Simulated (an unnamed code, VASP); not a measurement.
One calculation of MgF2, two programs

```
CELL_PARAMETERS angstrom
4.69311 0.00000 0.00000
0.00000 4.69311 0.00000
0.00000 0.00000 3.09745
ATOMIC_POSITIONS crystal
Mg 0.00000 0.00000 0.00000
Mg 0.50000 0.50000 0.50000
F 0.30500 0.30500 0.00000
F 0.69500 0.69500 0.00000
F 0.80500 0.19500 0.50000
F 0.19500 0.80500 0.50000
```

Alike in both runs: task relaxation of cell and atoms; functional PBE; k mesh 7 × 7 × 11; occupations fermi-dirac, width 0.05 eV; no spin polarisation.

```csv
,VASP,unnamed code
version,VASP 6.6.1,unnamed code
potentials or method,"VASP PAW PBE potentials, release 64 (Mg, F)","PAW with the unnamed code's default frozen-core files, scalar-relativistic"
plane-wave cutoff (eV),600,420
valence electrons in the cell,32,48
```

|  | VASP | unnamed code | unnamed code less VASP |
| --- | --- | --- | --- |
| relaxed volume (Å³/atom) | 11.25 | 11.38 | +0.121 |
| relaxed length of the cell vector where the two differ most in proportion (Å) | 4.680 | 4.697 | +0.0178 |

VASP's potentials hold 32 valence electrons a cell and the unnamed code's 48, so a difference there can come from the potentials and not from the codes.

Cost of the runs:

- unnamed code: 10 s of wall time on 2 threads of an Arm Neoverse V2, started by `dft run input.yaml --threads 2 --pin off --max-ram 5120MiB --backend cpu --events-out ev --progress --plain --runs-dir out`.

Each time is that of a single run on a shared host, so it is rough. The unnamed code's time covers its whole relaxation, of 5 steps. The unnamed code was a development build. These times show the scale of the cost.
